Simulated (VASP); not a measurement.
# SnO2 (P4_2/mnm) in VASP: further runs

The runs below take SnO2 through single point, with r2SCAN, PBE.

All numbers are computed with VASP 6.6.1; they aren't measurements. Logs are shortened: lines on timing, memory, paths and dates and some standing lists are left out, and cuts for length are marked.

### 1 The cell of the first run

The structure is tetragonal, space group P4_2/mnm (No. 136). Conventional cell: a = 4.761 Å, b = 4.761 Å, c = 3.200 Å, α = 90.00°, β = 90.00°, γ = 90.00°. Within 2.7 Å of Sn (site symmetry mmm) lie 6 O at 2.06 to 2.07 Å. O (site symmetry m2m) has 3 Sn at 2.06 to 2.07 Å and 1 O at 2.61 Å within 2.7 Å.

### 2 Single point, r2SCAN

The input, POSCAR:

```
SnO2
1.0
    4.7605737245      0.0000000000      0.0000000000
    0.0000000000      4.7605737245      0.0000000000
    0.0000000000      0.0000000000      3.2000802711
Sn O
2 4
Direct
    0.0000000000      0.0000000000      0.0000000000
    0.5000000000      0.5000000000      0.5000000000
    0.3058781125      0.3058781125      0.0000000000
    0.1941218875      0.8058781125      0.5000000000
    0.8058781125      0.1941218875      0.5000000000
    0.6941218875      0.6941218875      0.0000000000
```

The input, INCAR.step1:

```
PREC = Accurate ; ENCUT = 660
ISMEAR = 0 ; SIGMA = 0.01
LREAL = F ; LASPH = T
NELM = 120 ; NBANDS = 35
GGA = PE ; ALGO = Normal
EDIFF = 1E-5 ; LWAVE = T
LCHARG = F ; GGA_COMPAT = F
```

The input, INCAR.step2:

```
PREC = Accurate ; ENCUT = 660
EDIFF = 1E-6 ; ISMEAR = 0
SIGMA = 0.01 ; LREAL = F
LASPH = T ; NELM = 120
ALGO = Normal ; ISIF = 2
LWAVE = F ; LCHARG = F
METAGGA = R2SCAN ; LMIXTAU = T
NBANDS = 35 ; ISTART = 1
GGA_COMPAT = F
```

The input, KPOINTS:

```
Automatic mesh
0
Gamma
  4 4 6
```

Potentials or basis: VASP PAW PBE potentials, release 64 (Sn_d, O).

On the command line:

```console
$ cat potpaw_PBE.64/Sn_d/POTCAR potpaw_PBE.64/O/POTCAR > POTCAR
$ cp INCAR.step1 INCAR
$ mpirun -np 1 vasp_std > vasp.out
$ cp INCAR.step2 INCAR
$ mpirun -np 1 vasp_std > vasp.out
```

OUTCAR:

```text
PREC = Accurate
   ENCUT = 660
   EDIFF = 1E-6
   ISMEAR = 0
   LREAL = F
   LASPH = T
   NELM = 120
   ISIF = 2
   METAGGA = R2SCAN
   ISTART = 1

 ion  position               nearest neighbor table
   1  0.000  0.000  0.000-   3 2.06   6 2.06   5 2.07   4 2.07   4 2.07   5 2.07   2 3.73   2 3.73
                             2 3.73   2 3.73   2 3.73   2 3.73   2 3.73   2 3.73
   2  0.500  0.500  0.500-   4 2.06   5 2.06   3 2.07   6 2.07   3 2.07   6 2.07   1 3.73   1 3.73
                             1 3.73   1 3.73   1 3.73   1 3.73   1 3.73   1 3.73
   3  0.306  0.306  0.000-   1 2.06   2 2.07   2 2.07
   4  0.194  0.806  0.500-   2 2.06   1 2.07   1 2.07
   5  0.806  0.194  0.500-   2 2.06   1 2.07   1 2.07
   6  0.694  0.694  0.000-   1 2.06   2 2.07   2 2.07

  LATTYP: Found a simple tetragonal cell.
 ALAT       =     4.7605737245
 C/A-ratio  =     0.6722047502

  Lattice vectors:

 A1 = (   4.7605737245,   0.0000000000,   0.0000000000)
 A2 = (   0.0000000000,   4.7605737245,   0.0000000000)
 A3 = (   0.0000000000,   0.0000000000,   3.2000802711)

Analysis of symmetry for initial positions (statically):
=====================================================================
 Subroutine PRICEL returns:
 Original cell was already a primitive cell.

 Routine SETGRP: Setting up the symmetry group for a
 simple tetragonal supercell.

 Subroutine GETGRP returns: Found 16 space group operations
 (whereof  8 operations were pure point group operations)
 out of a pool of 16 trial point group operations.

The static configuration has the point symmetry D_2h.
 The point group associated with its full space group is D_4h.

Analysis of symmetry for dynamics (positions and initial velocities):
=====================================================================
 Subroutine PRICEL returns:
 Original cell was already a primitive cell.

 Routine SETGRP: Setting up the symmetry group for a
 simple tetragonal supercell.

 Subroutine GETGRP returns: Found 16 space group operations
 (whereof  8 operations were pure point group operations)
 out of a pool of 16 trial point group operations.

The dynamic configuration has the point symmetry D_2h.
 The point group associated with its full space group is D_4h.

 Subroutine INISYM returns: Found 16 space group operations
 (whereof  8 operations are pure point group operations),
 and found     1 'primitive' translations

----------------------------------------------------------------------------------------

                                     Primitive cell

  volume of cell :      72.5236

  direct lattice vectors                    reciprocal lattice vectors
     4.760573725  0.000000000  0.000000000     0.210058715  0.000000000  0.000000000
     0.000000000  4.760573725  0.000000000     0.000000000  0.210058715  0.000000000
     0.000000000  0.000000000  3.200080271     0.000000000  0.000000000  0.312492161

  length of vectors
     4.760573725  4.760573725  3.200080271     0.210058715  0.210058715  0.312492161

  position of ions in fractional coordinates (direct lattice)
     0.000000000  0.000000000  0.000000000
     0.500000000  0.500000000  0.500000000
     0.305878112  0.305878112  0.000000000
     0.194121888  0.805878112  0.500000000
     0.805878112  0.194121888  0.500000000
     0.694121888  0.694121888  0.000000000

  ion indices of the primitive-cell ions
   primitive index   ion index
                 1           1
                 2           2
                 3           3
                 4           4
                 5           5
                 6           6

----------------------------------------------------------------------------------------

 KPOINTS: Automatic mesh

Automatic generation of k-mesh.
 Grid dimensions read from file:
 generate k-points for:    4    4    6

 Generating k-lattice:

  Cartesian coordinates                     Fractional coordinates (reciprocal lattice)
     0.052514679  0.000000000  0.000000000     0.250000000  0.000000000  0.000000000
     0.000000000  0.052514679  0.000000000     0.000000000  0.250000000  0.000000000
     0.000000000  0.000000000  0.052082027     0.000000000  0.000000000  0.166666667

  Length of vectors
     0.052514679  0.052514679  0.052082027

  Shift w.r.t. Gamma in fractional coordinates (k-lattice)
     0.000000000  0.000000000  0.000000000

 Subroutine IBZKPT returns following result:
 ===========================================

 Found     24 irreducible k-points:

 Following reciprocal coordinates:
            Coordinates               Weight
  0.000000  0.000000  0.000000      1.000000
  0.250000  0.000000  0.000000      4.000000
  0.500000  0.000000  0.000000      2.000000
  0.250000  0.250000  0.000000      4.000000
  0.500000  0.250000  0.000000      4.000000
  0.500000  0.500000  0.000000      1.000000
[... 16 lines left out ...]
  0.500000  0.250000  0.500000      4.000000
  0.500000  0.500000  0.500000      1.000000
   k-points           NKPTS =     24   k-points in BZ     NKDIM =     24   number of bands    NBANDS=     35
   number of dos      NEDOS =    301   number of ions     NIONS =      6
   total plane-waves  NPLWV =  44800
   dimension x,y,z NGX =    40 NGY =   40 NGZ =   28
   dimension x,y,z NGXF=    80 NGYF=   80 NGZF=   56
   ions per type =               2   4
   NGX,Y,Z   is equivalent  to a cutoff of  13.97, 13.97, 14.55 a.u.
   NGXF,Y,Z  is equivalent  to a cutoff of  27.94, 27.94, 29.09 a.u.
 SYSTEM =  unknown system
   PREC   = accura    normal or accurate (medium, high low for compatibility)
   ISTART =      1    job   : 0-new  1-cont  2-samecut
   ICHARG =      0    charge: 1-file 2-atom 10-const
   ISPIN  =      1    spin polarized calculation?
   LNONCOLLINEAR =      F non collinear calculations
   LSORBIT =      F    spin-orbit coupling
   LASPH  =      T    aspherical Exc in radial PAW
   ENCUT  =  660.0 eV  48.51 Ry    6.96 a.u.   9.97  9.97  6.70*2*pi/ulx,y,z
   NELM   =    120;   NELMIN=  2; NELMDL=  0     # of ELM steps
   EDIFF  = 0.1E-05   stopping-criterion for ELM
   LREAL  =      F    real-space projection
   EDIFFG = 0.1E-04   stopping-criterion for IOM
   NSW    =      0    number of steps for IOM
   IBRION =     -1    ionic relax: 0-MD 1-quasi-New 2-CG
   NFREE  =      0    steps in history (QN), initial steepest desc. (CG)
   ISIF   =      2    stress and relaxation
   ISYM   =      2    0-nonsym 1-usesym 2-fastsym
   POTIM  = 0.5000    time-step for ionic-motion
   TEBEG  =    0.0;   TEEND  =   0.0 temperature during run
   PSTRESS=    0.0 pullay stress
   NELECT =      52.0000    total number of electrons
   NUPDOWN=      -1.0000    fix difference up-down
   EMIN   =  10.00;   EMAX   =-10.00  energy-range for DOS
   EFERMI =   0.00;   METHOD = LEGACY
   ISMEAR =     0;   SIGMA  =   0.01  broadening in eV -4-tet -1-fermi 0-gaus
   EFERMI_NEDOS =   21; number of points for ismear=-14 and -15
   IALGO  =     38    algorithm
   IMIX   =      4    mixing-type and parameters
     AMIX     =   0.40;   BMIX     =  1.00
     AMIX_MAG =   1.60;   BMIX_MAG =  1.00
  volume/ion in A,a.u.               =      12.09        81.57
  Fermi-wavevector in a.u.,A,eV,Ry     =   1.465265  2.768949 29.211722  2.147001
  Thomas-Fermi vector in A             =   2.581142
   LORBIT       =      0    0 simple, 1 ext, 2 COOP (PROOUT), +10 PAW based schemes
   METAGGA = R2SCAN    functional components
   LHFCALC =     F    Hartree Fock is set to
   AEXX    =    0.0000 exact exchange contribution
   IVDW    =     0    specifies the selected vdW correction
   LEPSILON=     F    determine dielectric tensor
   LRPA    =     F    only Hartree local field effects (RPA)
 non-spin polarized calculation
 Gauss-broadening in eV      SIGMA  =   0.01
  energy-cutoff  :      660.00
  volume of cell :       72.52
 maximum number of plane-waves:      2828
 NGX is ok and might be reduce to    40
   NGX = 19   NGY = 19   NGZ = 13

 number of electron      52.0000006 magnetization

 Free energy of the ion-electron system (eV)
  ---------------------------------------------------
  ext. energy  EPLUGINS =         0.00000000
  ---------------------------------------------------
  free energy    TOTEN  =       -84.65350183 eV

  energy without entropy =      -84.65350183  energy(sigma->0) =      -84.65350183

 E-fermi :   5.6284     XC(G=0): -11.9677

 val. band max:        5.5538566910   @ k =   0.0000   0.0000   0.0000
 cond. band min:       7.3502002023   @ k =   0.0000   0.0000   0.0000
 fundamental gap:      1.7963435113
 Fermi energy:         5.6284026833

 k-point     1 :       0.0000    0.0000    0.0000
  band No.  band energies     occupation
      1     -16.1823      2.00000
      2     -15.2694      2.00000
      3     -14.9690      2.00000
      4     -14.9690      2.00000
      5     -14.9473      2.00000
      6     -14.9078      2.00000
[... 27 lines left out ...]
     34      18.6517      0.00000
     35      18.9992      0.00000

 k-point     2 :       0.2500    0.0000    0.0000
  band No.  band energies     occupation
      1     -16.0770      2.00000
      2     -15.4133      2.00000
      3     -14.9677      2.00000
      4     -14.9658      2.00000
      5     -14.9657      2.00000
      6     -14.9517      2.00000
[... 27 lines left out ...]
     34      18.5917      0.00000
     35      18.9126      0.00000

 k-point     3 :       0.5000    0.0000    0.0000
  band No.  band energies     occupation
      1     -15.7820      2.00000
      2     -15.7820      2.00000
      3     -14.9661      2.00000
      4     -14.9661      2.00000
      5     -14.9623      2.00000
      6     -14.9623      2.00000
[... 27 lines left out ...]
     34      18.7634      0.00000
     35      19.1328      0.00000
[... 723 lines left out ...]
 k-point    23 :       0.5000    0.2500    0.5000
  band No.  band energies     occupation
      1     -16.0300      2.00000
      2     -16.0300      2.00000
      3     -15.1766      2.00000
      4     -15.1766      2.00000
      5     -14.7932      2.00000
      6     -14.7932      2.00000
[... 27 lines left out ...]
     34      18.0100      0.00000
     35      19.2051      0.00000

 k-point    24 :       0.5000    0.5000    0.5000
  band No.  band energies     occupation
      1     -15.9120      2.00000
      2     -15.9120      2.00000
      3     -15.3908      2.00000
      4     -15.3908      2.00000
      5     -14.7878      2.00000
      6     -14.7878      2.00000
[... 27 lines left out ...]
     34      17.6139      0.00000
     35      19.5193      0.00000

------------------------ aborting loop because EDIFF is reached ----------------------------------------

  FORCE on cell =-STRESS in cart. coord.  units (eV):
  Direction    XX          YY          ZZ          XY          YZ          ZX
  --------------------------------------------------------------------------------------
  -------------------------------------------------------------------------------------
  Total        0.2968072      0.2968072      0.5636210     -0.0000000      0.0000000      0.0000000
  in kB        6.5570050      6.5570050     12.4514028     -0.0000000      0.0000000      0.0000000
  external PRESSURE =       8.5218043 kB  Pullay stress =       0.0000000 kB

 VOLUME and BASIS-vectors are now :
 -----------------------------------------------------------------------------
  energy-cutoff  :      660.00
  volume of cell :       72.52
      direct lattice vectors                 reciprocal lattice vectors
     4.760573725  0.000000000  0.000000000     0.210058715  0.000000000  0.000000000
     0.000000000  4.760573725  0.000000000     0.000000000  0.210058715  0.000000000
     0.000000000  0.000000000  3.200080271     0.000000000  0.000000000  0.312492161

 POSITION                                       TOTAL-FORCE (eV/Angst)
 -----------------------------------------------------------------------------------
      0.00000      0.00000      0.00000        -0.000000     -0.000000      0.000000
      2.38029      2.38029      1.60004        -0.000000     -0.000000      0.000000
      1.45616      1.45616      0.00000        -0.016843     -0.016843     -0.000000
      0.92413      3.83644      1.60004         0.016843     -0.016843      0.000000
      3.83644      0.92413      1.60004        -0.016843      0.016843      0.000000
      3.30442      3.30442      0.00000         0.016843      0.016843      0.000000
 -----------------------------------------------------------------------------------
    total drift:                               -0.000000      0.000000     -0.000000

  FREE ENERGIE OF THE ION-ELECTRON SYSTEM (eV)
  ---------------------------------------------------
  free  energy   TOTEN  =       -84.6535018255 eV

  energy  without entropy=      -84.6535018255  energy(sigma->0) =      -84.65350183
```

Wall time 3.4 min (1 thread of Intel Xeon 8259CL, shared host); peak memory 0.25 GiB.

What came out:

```
Free energy            : -84.6535 eV
Pressure               : 0.9 GPa
Largest force          : 0.024 eV/Å
Band gap on the k mesh : 1.80 eV
```

Forces on the atoms (eV/Å):
```
Sn   0.000  0.000  0.000
Sn   0.000  0.000  0.000
O   -0.017 -0.017  0.000
O    0.017 -0.017  0.000
O   -0.017  0.017  0.000
O    0.017  0.017  0.000
```

Stress tensor (GPa, compression positive):
```
0.66 0.00 0.00
0.00 0.66 0.00
0.00 0.00 1.25
```

Levels at points of the mesh, in eV from the valence-band top:
| k point | band 23 | band 24 | band 25 | band 26 | band 27 | band 28 | band 29 | band 30 |
| --- | --- | --- | --- | --- | --- | --- | --- | --- |
| (0.00, 0.00, 0.00) | -1.22 | -0.78 | -0.78 | 0.00 | 1.80 | 6.82 | 7.06 | 7.06 |
| (0.50, 0.00, 0.00) | -1.17 | -1.17 | -0.62 | -0.62 | 5.01 | 5.01 | 7.81 | 7.81 |
| (0.50, 0.50, 0.00) | -1.30 | -1.30 | -0.92 | -0.92 | 5.45 | 5.45 | 8.22 | 8.22 |
| (0.00, 0.00, 0.50) | -1.67 | -1.67 | -1.27 | -1.27 | 6.87 | 6.87 | 10.53 | 10.53 |
| (0.50, 0.00, 0.50) | -1.11 | -1.11 | -0.69 | -0.69 | 7.15 | 7.15 | 8.85 | 8.85 |
| (0.50, 0.50, 0.50) | -0.96 | -0.96 | -0.85 | -0.85 | 5.52 | 5.52 | 9.65 | 9.65 |

Caveat: the structure was generated, so it needn't be the stable form of SnO2; the PAW data sets were made with another functional, which shifts forces and pressure a little; spin-orbit coupling is left out, which moves the levels of the heavy elements.

(Part 1 of 2 ends here.)
